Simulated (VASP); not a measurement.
# CdTe: single point with PBE

CdTe:

```
Cd Te
1.0
     0.04920    3.27996    3.27996
     3.27996    0.04920    3.27996
     3.32915    3.32915    0.00000
Cd Te
1 1
Cartesian
  0.0000 0.0000 0.0194
  1.6646 1.6646 1.6206
```

This cell differs from its parent crystal: shear xy strain +3.0%.

```yaml
Program: VASP 6.6.1
Task: single point
Functional: PBE
Potentials_or_basis: VASP PAW PBE potentials, release 64 (Cd, Te)
Cutoff: 520 eV
k_mesh: 4 × 4 × 4
Occupations: gaussian, width 0.01 eV
Spin: no spin polarisation
```

* Pressure: 1.3 GPa
* Band gap on the k mesh: 0.57 eV, direct

Stress tensor (GPa, compression positive):
```
 1.32 -0.55  0.00
-0.55  1.32  0.00
 0.00  0.00  1.31
```

Levels at points of the mesh, in eV from the valence-band top:
```tsv
k point	band 5	band 6	band 7	band 8	band 9	band 10	band 11	band 12	band 13	band 14
(0.00, 0.00, 0.00)	-8.04	-8.04	-0.15	-0.09	0.00	0.57	4.41	4.54	4.66	7.34
(0.50, 0.00, 0.00)	-8.03	-7.70	-4.28	-0.89	-0.80	1.59	5.04	5.06	6.94	8.49
(0.50, 0.50, 0.00)	-8.02	-7.59	-4.23	-1.94	-1.70	2.39	2.79	8.58	8.82	8.90
(0.00, 0.00, 0.50)	-8.03	-7.73	-4.34	-0.80	-0.71	1.79	5.16	5.18	6.97	8.40
(0.50, 0.00, 0.50)	-8.02	-7.59	-4.22	-1.82	-1.82	2.58	2.59	8.44	8.83	8.99
```

It took 14 s on 1 thread of Intel(R) Xeon(R) Platinum 8559C (Emerald Rapids), on a shared host, peak memory 0.21 GiB.

Caveat: the cell differs from its parent crystal (shear xy strain +3.0%); spin-orbit coupling is left out, which moves the levels of the heavy elements.
